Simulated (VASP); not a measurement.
# Bi2Te3 (R3m) in VASP: single point with LDA

Aim: the single point of Bi2Te3 with LDA.

Everything below comes from runs of VASP 6.6.1. Logs are shortened: lines on timing, memory, paths and dates and some standing lists are left out, and cuts for length are marked.

### 1 The cell of the first run

The typed cell holds 5 atoms: a = 10.119 Å, b = 10.119 Å, c = 10.119 Å, α = 24.86°, β = 24.86°, γ = 24.86°.

### 2 Single point, LDA

Contents of POSCAR:

```
Bi2Te3
1.0
    2.1782724422      1.2576261809      9.8011089142
   -2.1782724422      1.2576261809      9.8011089142
    0.0000000000     -2.5152523617      9.8011089142
Bi Te
2 3
Direct
    0.1914226596      0.1914226596      0.1914226596
    0.5985662934      0.5985662934      0.5985662934
    0.3950117822      0.3950117822      0.3950117822
    0.7958995715      0.7958995715      0.7958995715
   -0.0059003067     -0.0059003067     -0.0059003067
```

Contents of INCAR.step1:

```
ALGO = Normal
EDIFF = 1E-6
ENCUT = 520
ISIF = 2
ISMEAR = -1
LASPH = T
LCHARG = T
LREAL = F
LWAVE = F
NBANDS = 32
NELM = 80
PREC = Accurate
SIGMA = 0.1
```

Contents of KPOINTS.step1:

```
k-points
0
Gamma
  6 6 6
```

Contents of INCAR.step2:

```
ALGO = Normal
EDIFF = 1E-6
ENCUT = 520
ICHARG = 11
ISIF = 2
ISMEAR = -5
LASPH = T
LCHARG = F
LORBIT = 11
LREAL = F
LWAVE = F
NEDOS = 2001
NELM = 80
PREC = Accurate
SIGMA = 0.1
```

Contents of KPOINTS.step2:

```
k-points
0
Gamma
  9 9 9
```

Potentials or basis: VASP PAW LDA potentials, release 64 (Bi_d, Te).

On the command line:

```
cat potpaw_LDA.64/Bi_d/POTCAR potpaw_LDA.64/Te/POTCAR > POTCAR
cp INCAR.step1 INCAR
cp KPOINTS.step1 KPOINTS
mpirun -np 1 vasp_std > vasp.out
cp INCAR.step2 INCAR
cp KPOINTS.step2 KPOINTS
mpirun -np 1 vasp_std > vasp.out
```

OUTCAR:

```text
EDIFF = 1E-6
   ENCUT = 520
   ICHARG = 11
   ISIF = 2
   ISMEAR = -5
   LASPH = T
   LORBIT = 11
   LREAL = F
   NELM = 80
   PREC = Accurate

 ion  position               nearest neighbor table
   1  0.191  0.191  0.191-   4 3.11   4 3.11   4 3.11   2 3.32   2 3.32   2 3.32
   2  0.599  0.599  0.599-   5 3.11   5 3.11   5 3.11   1 3.32   1 3.32   1 3.32
   3  0.395  0.395  0.395-   4 3.20   4 3.20   4 3.20   5 3.21   5 3.21   5 3.21
   4  0.796  0.796  0.796-   1 3.11   1 3.11   1 3.11   3 3.20   3 3.20   3 3.20
   5  0.994  0.994  0.994-   2 3.11   2 3.11   2 3.11   3 3.21   3 3.21   3 3.21

  LATTYP: Found a trigonal (rhomboedric) cell.
 ALAT       =    10.1187069525
 COS(alpha) =     0.9073160887

  Lattice vectors:

 A1 = (   2.1782724422,   1.2576261809,   9.8011089142)
 A2 = (  -2.1782724422,   1.2576261809,   9.8011089142)
 A3 = (   0.0000000000,  -2.5152523617,   9.8011089142)

Analysis of symmetry for initial positions (statically):
=====================================================================
 Subroutine PRICEL returns:
 Original cell was already a primitive cell.

 Routine SETGRP: Setting up the symmetry group for a
 trigonal (rhombohedral) supercell.

 Subroutine GETGRP returns: Found  6 space group operations
 (whereof  6 operations were pure point group operations)
 out of a pool of 12 trial point group operations.

The static configuration has the point symmetry C_3v.

Analysis of symmetry for dynamics (positions and initial velocities):
=====================================================================
 Subroutine PRICEL returns:
 Original cell was already a primitive cell.

 Routine SETGRP: Setting up the symmetry group for a
 trigonal (rhombohedral) supercell.

 Subroutine GETGRP returns: Found  6 space group operations
 (whereof  6 operations were pure point group operations)
 out of a pool of 12 trial point group operations.

The dynamic configuration has the point symmetry C_3v.

 Subroutine INISYM returns: Found  6 space group operations
 (whereof  6 operations are pure point group operations),
 and found     1 'primitive' translations

----------------------------------------------------------------------------------------

                                     Primitive cell

  volume of cell :     161.0980

  direct lattice vectors                    reciprocal lattice vectors
     2.178272442  1.257626181  9.801108914     0.229539699  0.132524807  0.034009757
    -2.178272442  1.257626181  9.801108914    -0.229539699  0.132524807  0.034009757
     0.000000000 -2.515252362  9.801108914     0.000000000 -0.265049614  0.034009757

  length of vectors
    10.118706953 10.118706953 10.118706953     0.267222681  0.267222681  0.267222681

  position of ions in fractional coordinates (direct lattice)
     0.191422660  0.191422660  0.191422660
     0.598566293  0.598566293  0.598566293
     0.395011782  0.395011782  0.395011782
     0.795899572  0.795899572  0.795899572
     0.994099693  0.994099693  0.994099693

  ion indices of the primitive-cell ions
   primitive index   ion index
                 1           1
                 2           2
                 3           3
                 4           4
                 5           5

----------------------------------------------------------------------------------------

 KPOINTS: k-points

Automatic generation of k-mesh.
 Grid dimensions read from file:
 generate k-points for:    9    9    9

 Generating k-lattice:

  Cartesian coordinates                     Fractional coordinates (reciprocal lattice)
     0.025504411  0.014724979  0.003778862     0.111111111 -0.000000000 -0.000000000
    -0.025504411  0.014724979  0.003778862    -0.000000000  0.111111111 -0.000000000
     0.000000000 -0.029449957  0.003778862     0.000000000  0.000000000  0.111111111

  Length of vectors
     0.029691409  0.029691409  0.029691409

  Shift w.r.t. Gamma in fractional coordinates (k-lattice)
     0.000000000  0.000000000  0.000000000

 TETIRR: Found    369 inequivalent tetrahedra from     4374

 Subroutine IBZKPT returns following result:
 ===========================================

 Found     85 irreducible k-points:

 Following reciprocal coordinates:
            Coordinates               Weight
  0.000000  0.000000  0.000000      1.000000
  0.111111  0.000000  0.000000      6.000000
  0.222222  0.000000  0.000000      6.000000
  0.333333  0.000000  0.000000      6.000000
  0.444444  0.000000  0.000000      6.000000
  0.111111  0.111111  0.000000      6.000000
[... 16 lines left out ...]
 -0.333333  0.333333  0.000000      6.000000
  0.444444  0.444444  0.000000      6.000000
 [... further k-points ...]
   k-points           NKPTS =     85   k-points in BZ     NKDIM =     85   number of bands    NBANDS=     28
   number of dos      NEDOS =   2001   number of ions     NIONS =      5
   total plane-waves  NPLWV = 512000
   dimension x,y,z NGX =    80 NGY =   80 NGZ =   80
   dimension x,y,z NGXF=   160 NGYF=  160 NGZF=  160
   ions per type =               2   3
   NGX,Y,Z   is equivalent  to a cutoff of  13.14, 13.14, 13.14 a.u.
   NGXF,Y,Z  is equivalent  to a cutoff of  26.29, 26.29, 26.29 a.u.
 SYSTEM =  unknown system
   PREC   = accura    normal or accurate (medium, high low for compatibility)
   ISTART =      0    job   : 0-new  1-cont  2-samecut
   ICHARG =     11    charge: 1-file 2-atom 10-const
   ISPIN  =      1    spin polarized calculation?
   LNONCOLLINEAR =      F non collinear calculations
   LSORBIT =      F    spin-orbit coupling
   LASPH  =      T    aspherical Exc in radial PAW
   ENCUT  =  520.0 eV  38.22 Ry    6.18 a.u.  18.81 18.81 18.81*2*pi/ulx,y,z
   NELM   =     80;   NELMIN=  2; NELMDL=  0     # of ELM steps
   EDIFF  = 0.1E-05   stopping-criterion for ELM
   LREAL  =      F    real-space projection
   EDIFFG = 0.1E-04   stopping-criterion for IOM
   NSW    =      0    number of steps for IOM
   IBRION =     -1    ionic relax: 0-MD 1-quasi-New 2-CG
   NFREE  =      0    steps in history (QN), initial steepest desc. (CG)
   ISIF   =      2    stress and relaxation
   ISYM   =      2    0-nonsym 1-usesym 2-fastsym
   POTIM  = 0.5000    time-step for ionic-motion
   TEBEG  =    0.0;   TEEND  =   0.0 temperature during run
   PSTRESS=    0.0 pullay stress
   NELECT =      48.0000    total number of electrons
   NUPDOWN=      -1.0000    fix difference up-down
   EMIN   =  10.00;   EMAX   =-10.00  energy-range for DOS
   EFERMI =   0.00;   METHOD = LEGACY
   ISMEAR =    -5;   SIGMA  =   0.10  broadening in eV -4-tet -1-fermi 0-gaus
   EFERMI_NEDOS =   21; number of points for ismear=-14 and -15
   IALGO  =     38    algorithm
   IMIX   =      4    mixing-type and parameters
     AMIX     =   0.40;   BMIX     =  1.00
     AMIX_MAG =   1.60;   BMIX_MAG =  1.00
  volume/ion in A,a.u.               =      32.22       217.43
  Fermi-wavevector in a.u.,A,eV,Ry     =   1.093432  2.066287 16.267042  1.195594
  Thomas-Fermi vector in A             =   2.229717
   LORBIT       =     11    0 simple, 1 ext, 2 COOP (PROOUT), +10 PAW based schemes
   GGA     = CA    functional components
   LHFCALC =     F    Hartree Fock is set to
   AEXX    =    0.0000 exact exchange contribution
   IVDW    =     0    specifies the selected vdW correction
   LEPSILON=     F    determine dielectric tensor
   LRPA    =     F    only Hartree local field effects (RPA)
 non-spin polarized calculation
 Fermi weights with tetrahedron method with Bloechl corrections
  energy-cutoff  :      520.00
  volume of cell :      161.10
 maximum number of plane-waves:      4361
 NGX is ok and might be reduce to    80

 number of electron      47.9999999 magnetization

 Free energy of the ion-electron system (eV)
  ---------------------------------------------------
  ext. energy  EPLUGINS =         0.00000000
  ---------------------------------------------------
  free energy    TOTEN  =       -20.54326516 eV

  energy without entropy =      -20.54326516  energy(sigma->0) =      -20.54326516

 E-fermi :   6.7616     XC(G=0):  -9.8319

 val. band max:        6.7926016666   @ k =  -0.2222   0.2222   0.0000
 cond. band min:       6.7406361629   @ k =  -0.4444   0.4444   0.0000
 fundamental gap:     -0.0519655037
 Fermi energy:         6.7615969367

 k-point     1 :       0.0000    0.0000    0.0000
  band No.  band energies     occupation
      1     -16.1812      2.00000
      2     -16.1812      2.00000
      3     -16.1126      2.00000
      4     -16.1055      2.00000
      5     -16.1055      2.00000
      6     -16.0403      2.00000
[... 20 lines left out ...]
     27       6.8844      0.00000
     28       8.9447      0.00000

 k-point     2 :       0.1111    0.0000    0.0000
  band No.  band energies     occupation
      1     -16.1805      2.00000
      2     -16.1785      2.00000
      3     -16.1102      2.00000
      4     -16.1049      2.00000
      5     -16.1023      2.00000
      6     -16.0420      2.00000
[... 20 lines left out ...]
     27       7.9456      0.00000
     28       8.7765      0.00000

 k-point     3 :       0.2222    0.0000    0.0000
  band No.  band energies     occupation
      1     -16.1788      2.00000
      2     -16.1703      2.00000
      3     -16.1105      2.00000
      4     -16.0960      2.00000
      5     -16.0935      2.00000
      6     -16.0512      2.00000
[... 616 lines left out ...]
      3     -16.1093      2.00000
      4     -16.0903      2.00000
      5     -16.0783      2.00000
      6     -16.0783      2.00000
[... 20 lines left out ...]
     27       8.5179      0.00000
     28      10.4371      0.00000

 k-point    24 :       0.4444    0.4444    0.0000
  band No.  band energies     occupation
      1     -16.1761      2.00000
      2     -16.1436      2.00000
      3     -16.1128      2.00000
      4     -16.0886      2.00000
      5     -16.0692      2.00000
      6     -16.0632      2.00000
[... 20 lines left out ...]
     27       8.5377      0.00000
     28       8.8675      0.00000

 [... further k-points ...]

------------------------ aborting loop because EDIFF is reached ----------------------------------------

  FORCE on cell =-STRESS in cart. coord.  units (eV):
  Direction    XX          YY          ZZ          XY          YZ          ZX
  --------------------------------------------------------------------------------------
  -------------------------------------------------------------------------------------
  Total       -0.8939815     -0.8939815     -1.6044864      0.0000000     -0.0000000     -0.0000000
  in kB       -8.8909644     -8.8909644    -15.9571893      0.0000000     -0.0000000     -0.0000000
  external PRESSURE =     -11.2463727 kB  Pullay stress =       0.0000000 kB

 VOLUME and BASIS-vectors are now :
 -----------------------------------------------------------------------------
  energy-cutoff  :      520.00
  volume of cell :      161.10
      direct lattice vectors                 reciprocal lattice vectors
     2.178272442  1.257626181  9.801108914     0.229539699  0.132524807  0.034009757
    -2.178272442  1.257626181  9.801108914    -0.229539699  0.132524807  0.034009757
     0.000000000 -2.515252362  9.801108914     0.000000000 -0.265049614  0.034009757

 POSITION                                       TOTAL-FORCE (eV/Angst)
 -----------------------------------------------------------------------------------
      0.00000      0.00000      5.62846         0.000000     -0.000000     -0.086651
      0.00000      0.00000     17.59984         0.000000      0.000000      0.088546
      0.00000      0.00000     11.61466         0.000000     -0.000000     -0.000867
      0.00000      0.00000     23.40210         0.000000      0.000000      0.084454
      0.00000      0.00000     29.22984         0.000000     -0.000000     -0.085482
 -----------------------------------------------------------------------------------
    total drift:                                0.000000      0.000000      0.000139

  FREE ENERGIE OF THE ION-ELECTRON SYSTEM (eV)
  ---------------------------------------------------
  free  energy   TOTEN  =       -20.5432651629 eV

  energy  without entropy=      -20.5432651629  energy(sigma->0) =      -20.54326516

 total charge

# of ion       s       p       d       tot
------------------------------------------
    1        1.549   1.312   9.919  12.780
    2        1.549   1.312   9.919  12.779
    3        1.436   1.853   0.037   3.326
    4        1.448   1.798   0.053   3.299
    5        1.448   1.798   0.053   3.299
--------------------------------------------------
tot          7.429   8.072  19.982  35.483
```

Wall time 34 min (1 thread of Intel Xeon Platinum 8259CL at 2.50GHz (Skylake/Cascade Lake), shared host); peak memory 0.78 GiB.

Results:

```yaml
Valence_electrons_inside_the_program's_atomic_spheres: Bi 12.78; Te 3.33, 3.30 (each value once)
```

Caveat: spin-orbit coupling is left out, which moves the levels of the heavy elements.
